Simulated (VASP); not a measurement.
A run of VASP 6.6.1:

INCAR

```
ALGO = Normal
EDIFF = 1E-6
ENCUT = 520
GGA = PE
ISIF = 2
ISMEAR = 0
LASPH = T
LCHARG = F
LREAL = Auto
LUSENCCL = F
LWAVE = F
NBANDS = 90
NELM = 100
PREC = Accurate
SIGMA = 0.02
```

File KPOINTS:

```
k-points
0
Gamma
  4 4 4
```

The input POSCAR:

```
CuHO
1.0
    5.5497075384     -0.0251381505     -0.0158465983
   -0.0499647981      5.7676847114     -0.0975750999
   -0.3736417494     -0.2894470651      7.8417766005
Cu H O
8 8 8
Direct
    0.5364557427      0.7415787839      0.3762311214
    0.2609880840     -0.0035691913      0.1409012858
    0.2512685665      0.5055686932      0.1115563302
    0.0325889880      0.7491425406      0.3784637502
    0.7647546977      0.0037677800      0.6368332227
    0.4839620416      0.7571484655      0.8707100138
    0.2569817107      0.4910379522      0.6086306886
    0.9784911828      0.7524057350      0.8746020723
    0.6896915959      0.0204205169      0.1884252019
    0.5396420644      0.3262166133      0.4175831370
    0.9557240824      0.3524935409      0.2868725740
    0.6695771537      0.4814533755      0.0574341531
    0.1914331277      0.0239790558      0.5985915642
    0.4854014657      0.1715494318      0.8277306824
    0.9429504147      0.1508797684      0.9670239327
    0.8358958434      0.4755984861      0.6557817133
    0.9505843506      0.0112167929      0.0324814761
    0.5565185575      0.0279955772      0.2675764600
    0.5232233629      0.4723400680      0.9803154280
    0.9569197050      0.4920587048      0.2215065024
    0.0483849289      0.0234882606      0.5180594487
    0.4723843701      0.0325504758      0.7486989640
    0.5467451003      0.4652011744      0.4967027393
    0.9808928628      0.4788073986      0.7342975380
```

Potentials or basis: VASP PAW PBE potentials, release 64 (Cu, H, O).

The run is started by

```sh
$ cat potpaw_PBE.64/Cu/POTCAR potpaw_PBE.64/H/POTCAR potpaw_PBE.64/O/POTCAR > POTCAR
$ mpirun -np 1 vasp_std > vasp.out
```

Hardware: 1 × NVIDIA H100 80GB with 1 thread of Intel(R) Xeon(R) Platinum 8481C CPU @ 2.70GHz (Sapphire Rapids), on a shared host.

Q: Estimate the wall time of this run.

A: Run time: 13 min on 1 × NVIDIA H100 80GB with 1 thread of Intel(R) Xeon(R) Platinum 8481C CPU @ 2.70GHz (Sapphire Rapids), with other jobs on the host, peak memory 1.6 GiB. Counts: scf iterations 19, k points 36.
